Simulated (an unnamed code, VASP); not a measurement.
# One calculation of C, two programs

The input INCAR:

```
ALGO = Normal ; EDIFF = 1E-6
ENCUT = 520 ; GGA = CA
ISIF = 2 ; ISMEAR = 0
LASPH = T ; LCHARG = T
LELF = T ; LREAL = F
LVHAR = T ; LWAVE = F
NBANDS = 26 ; NELM = 100
PREC = Accurate ; SIGMA = 0.05
```

Contents of KPOINTS:

```
k-points
0
Gamma
  8 8 8
```

POSCAR

```
C
1.0
   -2.4103983070      2.4103983070      2.4103983070
    2.4103983070     -2.4103983070      2.4103983070
    2.4103983070      2.4103983070     -2.4103983070
C
8
Direct
    0.3166703824     -0.0088007046     -0.0176014092
    0.6745289130      0.6745289130      0.6745289130
    0.0000000000      0.3254710870      0.0000000000
    0.0000000000      0.0000000000      0.3254710870
    0.0000000000      0.6745289130      0.0000000000
    0.3254710870      0.3254710870      0.3254710870
    0.6745289130      0.0000000000      0.0000000000
    0.0000000000      0.0000000000      0.6745289130
```

Input for the unnamed code:

```yaml
crystal:
  lattice:
    - [-2.410398307, 2.410398307, 2.410398307]
    - [2.410398307, -2.410398307, 2.410398307]
    - [2.410398307, 2.410398307, -2.410398307]
  atoms:
    - { symbol: C, position: [0.3166703824, -0.0088007046, -0.0176014092] }
    - { symbol: C, position: [0.674528913, 0.674528913, 0.674528913] }
    - { symbol: C, position: [0.0, 0.325471087, 0.0] }
    - { symbol: C, position: [0.0, 0.0, 0.325471087] }
    - { symbol: C, position: [0.0, 0.674528913, 0.0] }
    - { symbol: C, position: [0.325471087, 0.325471087, 0.325471087] }
    - { symbol: C, position: [0.674528913, 0.0, 0.0] }
    - { symbol: C, position: [0.0, 0.0, 0.674528913] }
basis:
  ecutwfc: 420
kpoints:
  mp_grid: { grid: [8, 8, 8] }
hamiltonian:
  xc: lda
scf:
  occupations: { method: gaussian, width: 0.05 }
output:
  forces: true
  stress: true
  eigenvalues: true
```

Alike in both runs: task single point; functional LDA; k mesh 8 × 8 × 8; occupations gaussian, width 0.05 eV; no spin polarisation.

|  | VASP | unnamed code |
| --- | --- | --- |
| version | VASP 6.6.1 | unnamed code |
| potentials or method | VASP PAW LDA potentials, release 64 (C) | scalar-relativistic, plane waves, PAW |
| plane-wave cutoff (eV) | 520 | 420 |
| valence electrons in the cell | 32 | 32 |

```tsv
	VASP	unnamed code	unnamed code less VASP
gap on the k mesh at the Fermi level (eV)	2.79	2.80	+0.008
least direct gap on the mesh (eV)	3.61	3.63	+0.021
pressure (GPa)	1.2	0.2	-1.08
traceless stress, the component that is largest in VASP (GPa)	3.17	3.13	-0.038
rms of the force components (eV/Å)	0.447	0.443	-0.0040
```

LDA's correlation is that of Perdew and Zunger in VASP and of Perdew and Wang (1992) in the unnamed code. Atom by atom the forces differ by 0.029 eV/Å (rms over components).

Cost of the runs:

- unnamed code: 17 s of wall time on 2 threads of an Arm Neoverse V1, started by `dft run input.yaml --threads 2 --pin off --max-ram 5120MiB --backend cpu --events-out ev --progress --plain --runs-dir out`.

Each time is that of a single run on a host shared with other jobs, which can slow it. A run may also have computed things that aren't shown. The unnamed code was a development build. These times show the scale of the cost.
